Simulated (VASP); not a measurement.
Here is a VASP 6.6.1 calculation.

File INCAR:

```
ALGO = Normal
EDIFF = 1E-6
EDIFFG = -0.01
ENCUT = 600
GGA = PE
IBRION = 2
ISIF = 3
ISMEAR = 0
LASPH = T
LCHARG = F
LREAL = F
LWAVE = F
NELM = 100
NSW = 100
PREC = Accurate
SIGMA = 0.1
```

Contents of KPOINTS:

```
k-points
0
Gamma
  9 9 14
```

File POSCAR:

```
CaSb3
1.0
    6.3077141602      0.0000000000      0.0000000000
   -3.1538570801      5.4626407025      0.0000000000
    0.0000000000      0.0000000000      3.3444135475
Ca Sb
1 3
Direct
    0.0000000000      0.0000000000      0.0000000000
    0.5000000000      0.0000000000      0.5000000000
    0.0000000000      0.5000000000      0.5000000000
    0.5000000000      0.5000000000      0.5000000000
```

Potentials or basis: VASP PAW PBE potentials, release 64 (Ca_sv, Sb).

Command:

```bash
$ cat potpaw_PBE.64/Ca_sv/POTCAR potpaw_PBE.64/Sb/POTCAR > POTCAR
$ mpirun -np 1 vasp_std > vasp.out
```

Predict the relaxed cell.

a = 6.311 Å, b = 6.311 Å, c = 3.381 Å, α = 90.00°, β = 90.00°, γ = 120.00°.

Predict the space group after relaxing (to 0.1 Å).

P6/mmm (No. 191).

Predict the band gap on the k mesh.

zero (an odd number of electrons rules out a gap without spin polarisation).

Predict the relaxed volume.

29.15 Å³/atom.

Final structure:
```xyz
4
Lattice="6.3108 0.0000 0.0000 -3.1554 5.4653 0.0000 0.0000 0.0000 3.3805" Properties=species:S:1:pos:R:3 pbc="T T T"
Ca    0.0000    0.0000    3.3805
Sb    3.1554    0.0000    1.6903
Sb   -1.5777    2.7326    1.6903
Sb    1.5777    2.7326    1.6903
```

Caveat: spin-orbit coupling is left out, which moves the levels of the heavy elements; an odd number of electrons without spin polarisation forces a metal; a magnetic or distorted state may lie lower.

The PBE cell relaxation behind this (4 atoms in its input) took 7.9 min (wall time) on one MPI rank of AMD EPYC 7R13 (Zen 3). The host was shared with other jobs, which can slow a run.
